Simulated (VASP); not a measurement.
# TaN (P-6m2) in VASP: electric field gradients with r2SCAN

Aim: the electric field gradients of TaN with r2SCAN.

Program: VASP 6.6.1. These are calculated values, not measurements. Logs are shortened: lines on timing, memory, paths and dates and some standing lists are left out, and cuts for length are marked.

### Step 1. The cell of the first run

The structure is hexagonal, space group P-6m2 (No. 187). Conventional cell: a = 2.880 Å, b = 2.880 Å, c = 2.832 Å, α = 90.00°, β = 90.00°, γ = 120.00°. Ta (site symmetry -6m2) has 6 N at 2.18 Å and 8 Ta at 2.83 to 2.88 Å within 2.9 Å. N (site symmetry -6m2) has 6 Ta at 2.18 Å and 8 N at 2.83 to 2.88 Å within 2.9 Å.

### Step 2. Electric field gradients, r2SCAN (10.17 Å³/atom)

POSCAR

```
TaN
1.0
    2.8804370529      0.0000000000      0.0000000000
   -1.4402185264      2.4945316618      0.0000000000
    0.0000000000      0.0000000000      2.8316772526
Ta N
1 1
Direct
    0.0000000000      0.0000000000      0.5000000000
    0.6666666667      0.3333333333      0.0000000000
```

INCAR.step1

```
PREC     = Accurate       # precision mode
ENCUT    = 580            # plane-wave cutoff, eV
ISMEAR   = -1             # smearing method
SIGMA    = 0.05           # smearing width, eV
LREAL    = False          # projectors in reciprocal space
LASPH    = True           # aspherical terms in the spheres
NELM     = 120            # most SCF steps
NBANDS   = 16             # bands
GGA      = PE             # functional
ALGO     = Normal         # electronic algorithm
EDIFF    = 1E-5           # SCF threshold, eV
LWAVE    = True           # write WAVECAR
LCHARG   = False          # write CHGCAR
GGA_COMPAT= False
```

INCAR.step2

```
PREC     = Accurate       # precision mode
ENCUT    = 580            # plane-wave cutoff, eV
EDIFF    = 1E-8           # SCF threshold, eV
ISMEAR   = -1             # smearing method
SIGMA    = 0.05           # smearing width, eV
LREAL    = False          # projectors in reciprocal space
LASPH    = True           # aspherical terms in the spheres
NELM     = 120            # most SCF steps
ALGO     = Normal         # electronic algorithm
ISIF     = 2              # what is computed and relaxed
LWAVE    = False          # write WAVECAR
LCHARG   = False          # write CHGCAR
METAGGA  = R2SCAN         # meta-GGA
LMIXTAU  = True         
LEFG     = True         
NBANDS   = 16             # bands
ISTART   = 1            
GGA_COMPAT= False
```

KPOINTS

```
regular mesh
0
Gamma
  13 13 11
```

Potentials or basis: VASP PAW PBE potentials, release 64 (Ta_sv_GW, N).

Started as:

```
cat potpaw_PBE.64/Ta_sv_GW/POTCAR potpaw_PBE.64/N/POTCAR > POTCAR
cp INCAR.step1 INCAR
mpirun -np 1 vasp_std > vasp.out
cp INCAR.step2 INCAR
mpirun -np 1 vasp_std > vasp.out
```

OUTCAR:

```text
PREC = Accurate
   ENCUT = 580
   EDIFF = 1E-8
   ISMEAR = -1
   LREAL = False
   LASPH = True
   NELM = 120
   ISIF = 2
   METAGGA = R2SCAN
   ISTART = 1

 ion  position               nearest neighbor table
   1  0.000  0.000  0.500-   2 2.18   2 2.18   2 2.18   2 2.18   2 2.18   2 2.18
   2  0.667  0.333  0.000-   1 2.18   1 2.18   1 2.18   1 2.18   1 2.18   1 2.18

  LATTYP: Found a hexagonal cell.
 ALAT       =     2.8804370529
 C/A-ratio  =     0.9830720827

  Lattice vectors:

 A1 = (   2.8804370529,   0.0000000000,   0.0000000000)
 A2 = (  -1.4402185264,   2.4945316618,   0.0000000000)
 A3 = (   0.0000000000,   0.0000000000,   2.8316772526)

Analysis of symmetry for initial positions (statically):
=====================================================================
 Subroutine PRICEL returns:
 Original cell was already a primitive cell.

 Routine SETGRP: Setting up the symmetry group for a
 hexagonal supercell.

 Subroutine GETGRP returns: Found 12 space group operations
 (whereof 12 operations were pure point group operations)
 out of a pool of 24 trial point group operations.

The static configuration has the point symmetry D_3h.

Analysis of symmetry for dynamics (positions and initial velocities):
=====================================================================
 Subroutine PRICEL returns:
 Original cell was already a primitive cell.

 Routine SETGRP: Setting up the symmetry group for a
 hexagonal supercell.

 Subroutine GETGRP returns: Found 12 space group operations
 (whereof 12 operations were pure point group operations)
 out of a pool of 24 trial point group operations.

The dynamic configuration has the point symmetry D_3h.

 Subroutine INISYM returns: Found 12 space group operations
 (whereof 12 operations are pure point group operations),
 and found     1 'primitive' translations

----------------------------------------------------------------------------------------

                                     Primitive cell

  volume of cell :      20.3466

  direct lattice vectors                    reciprocal lattice vectors
     2.880437053  0.000000000  0.000000000     0.347169538  0.200438426  0.000000000
[... 125 lines left out ...]

 Free energy of the ion-electron system (eV)
  ---------------------------------------------------
  ext. energy  EPLUGINS =         0.00000000
  ---------------------------------------------------
  free energy    TOTEN  =       -62.87748669 eV

  energy without entropy =      -62.87711247  energy(sigma->0) =      -62.87729958

 E-fermi :  13.2816     XC(G=0): -15.0190

 val. band max:       13.2017796219   @ k =   0.0000   0.0000   0.2727
 cond. band min:      13.4150738635   @ k =   0.0000   0.0000   0.3636
 fundamental gap:      0.2132942416
 Fermi energy:        13.2815735149

 k-point     1 :       0.0000    0.0000    0.0000
  band No.  band energies     occupation
      1     -57.1615      2.00000
      2     -22.7068      2.00000
      3     -22.4091      2.00000
      4     -22.4091      2.00000
      5      -5.9653      2.00000
      6       8.1897      2.00000
[... 433 lines left out ...]
      3     -22.6960      2.00000
      4     -22.4653      2.00000
      5      -5.2878      2.00000
      6       7.0567      2.00000
[... 8 lines left out ...]
     15      27.3209      0.00000
     16      31.6678      0.00000

 [... further k-points ...]

------------------------ aborting loop because EDIFF is reached ----------------------------------------

  FORCE on cell =-STRESS in cart. coord.  units (eV):
  Direction    XX          YY          ZZ          XY          YZ          ZX
  --------------------------------------------------------------------------------------
  -------------------------------------------------------------------------------------
  Total        2.8377804      2.8377804      3.1382219      0.0000000     -0.0000000      0.0000000
  in kB      223.4591848    223.4591848    247.1172525      0.0000000     -0.0000000      0.0000000
  external PRESSURE =     231.3452074 kB  Pullay stress =       0.0000000 kB

 VOLUME and BASIS-vectors are now :
 -----------------------------------------------------------------------------
  energy-cutoff  :      580.00
  volume of cell :       20.35
      direct lattice vectors                 reciprocal lattice vectors
     2.880437053  0.000000000  0.000000000     0.347169538  0.200438426  0.000000000
    -1.440218526  2.494531662  0.000000000     0.000000000  0.400876852  0.000000000
     0.000000000  0.000000000  2.831677253     0.000000000  0.000000000  0.353147591

 POSITION                                       TOTAL-FORCE (eV/Angst)
 -----------------------------------------------------------------------------------
      0.00000      0.00000      1.41584         0.000000      0.000000      0.000000
      1.44022      0.83151      0.00000        -0.000000      0.000000      0.000000
 -----------------------------------------------------------------------------------
    total drift:                               -0.000000      0.000000      0.000000

  FREE ENERGIE OF THE ION-ELECTRON SYSTEM (eV)
  ---------------------------------------------------
  free  energy   TOTEN  =       -62.8774866937 eV

  energy  without entropy=      -62.8771124717  energy(sigma->0) =      -62.87729958

 Electric field gradients (V/A^2)
---------------------------------------------------------------------
 ion       V_xx      V_yy      V_zz      V_xy      V_xz      V_yz
---------------------------------------------------------------------
   1      -7.848    -7.849    15.697    -0.000    -0.000    -0.000
   2       0.169     0.169    -0.338     0.001     0.000     0.000
---------------------------------------------------------------------

 Electric field gradients after diagonalization (V/A^2)
 (convention: |V_zz| > |V_xx| > |V_yy|)
----------------------------------------------------------------------
 ion       V_xx      V_yy      V_zz     asymmetry (V_yy - V_xx)/ V_zz
----------------------------------------------------------------------
   1      -7.849    -7.848    15.697       0.000
   2       0.170     0.168    -0.338       0.003
----------------------------------------------------------------------

           NMR quadrupolar parameters

 Cq : quadrupolar parameter    Cq=e*Q*V_zz/h
 eta: asymmetry parameters     (V_yy - V_xx)/ V_zz
 Q  : nuclear electric quadrupole moment in mb (millibarn)
----------------------------------------------------------------------
 ion       Cq(MHz)       eta       Q (mb)
----------------------------------------------------------------------
   1       0.038       0.000       1.000
   2      -0.001       0.003       1.000
----------------------------------------------------------------------
```

OUTCAR.step1:

```text
PREC = Accurate
   ENCUT = 580
   ISMEAR = -1
   LREAL = False
   LASPH = True
[... 678 lines left out ...]
      0.00000      0.00000      1.41584        -0.000000      0.000000      0.000000
      1.44022      0.83151      0.00000         0.000000      0.000000      0.000000
 -----------------------------------------------------------------------------------
    total drift:                               -0.000000      0.000000      0.000000

  FREE ENERGIE OF THE ION-ELECTRON SYSTEM (eV)
  ---------------------------------------------------
  free  energy   TOTEN  =       -24.8380090964 eV

  energy  without entropy=      -24.8374384906  energy(sigma->0) =      -24.83772379
```

Run time: 5.6 min. Hardware: 1 thread of AMD EPYC 7R43 (Zen 3), shared host; peak memory 0.16 GiB.

What came out:

- Free energy: -62.8775 eV
- Pressure: 23.1 GPa
- Band gap on the k mesh: zero (bands 9 and 10 overlap by 0.22 eV)
- Largest electric field gradient by atom: Ta +15.7; N -0.3 V/Å²

Levels at points of the mesh, in eV from the Fermi level:
| k point | band 7 | band 8 | band 9 | band 10 | band 11 | band 12 |
| --- | --- | --- | --- | --- | --- | --- |
| (0.00, 0.00, 0.00) | -5.09 | -4.67 | -3.26 | 2.90 | 3.99 | 3.99 |

Electric field gradients, principal values (V/Å²):
| atom | least | middle | greatest (by size) |
| --- | --- | --- | --- |
| 1 Ta | -7.848 | -7.849 | 15.697 |
| 2 N | 0.168 | 0.170 | -0.338 |

Caveat: the cell stands under pressure; without QUAD_EFG the Cq values of the log hold for a quadrupole moment of 1 mb, not for the nuclei; the PAW data sets were made with another functional, which shifts forces and pressure a little; spin-orbit coupling is left out, which moves the levels of the heavy elements.

The gap in the log of VASP goes by the Fermi energy; the results here count the filled bands.